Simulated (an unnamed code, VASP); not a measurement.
## One calculation of NaI, two programs

File INCAR:

```
PREC     = Accurate       # precision mode
ENCUT    = 520            # plane-wave cutoff, eV
EDIFF    = 1E-6           # SCF threshold, eV
ISMEAR   = -1             # smearing method
SIGMA    = 0.05           # smearing width, eV
LREAL    = F              # projectors in reciprocal space
LASPH    = T              # aspherical terms in the spheres
NELM     = 60             # most SCF steps
ALGO     = Normal         # electronic algorithm
ISIF     = 2              # what is computed and relaxed
LWAVE    = F              # write WAVECAR
LCHARG   = F              # write CHGCAR
GGA      = PE             # functional
NBANDS   = 14             # bands
```

File KPOINTS:

```
regular mesh
0
Gamma
  10 10 10
```

POSCAR

```
NaI
1.0
    0.0000000000      3.5329756665      3.5329756665
    3.5329756665      0.0000000000      3.5329756665
    3.5329756665      3.5329756665      0.0000000000
Na I
1 1
Direct
    0.0000000000      0.0000000000      0.0000000000
    0.2500000000      0.2500000000      0.2500000000
```

Input for the unnamed code:

```yaml
crystal:
  lattice:
    - [0.0, 3.5329756665, 3.5329756665]
    - [3.5329756665, 0.0, 3.5329756665]
    - [3.5329756665, 3.5329756665, 0.0]
  atoms:
    - { symbol: Na, position: [0.0, 0.0, 0.0] }
    - { symbol: I, position: [0.25, 0.25, 0.25] }
kpoints:
  mp_grid: { grid: [10, 10, 10] }
scf:
  occupations: { method: fermi_dirac, width: 0.05 }
hamiltonian:
  xc: pbe
  pseudopotentials: { kind: all_electron, lapw: { basis_error: 0.001 } }
output:
  forces: true
  stress: true
  eigenvalues: true
```

Change from the starting cell: volume scaled by 0.96.

Alike in both runs: task single point; functional PBE; k mesh 10 × 10 × 10; occupations fermi-dirac, width 0.05 eV; no spin polarisation.

|  | VASP | unnamed code |
| --- | --- | --- |
| version | VASP 6.6.1 | unnamed code |
| potentials or method | VASP PAW PBE potentials, release 64 (Na_pv, I), cutoff 520 eV | all-electron LAPW, scalar-relativistic |

|  | VASP | unnamed code | unnamed code less VASP |
| --- | --- | --- | --- |
| gap on the k mesh at the Fermi level (eV) | 3.84 | 3.84 | +0.003 |
| pressure (GPa) | 0.5 | 0.5 | 0.00 |

The unnamed code ran all-electron here, and VASP with PAW potentials.

Neither program's run includes spin-orbit coupling.
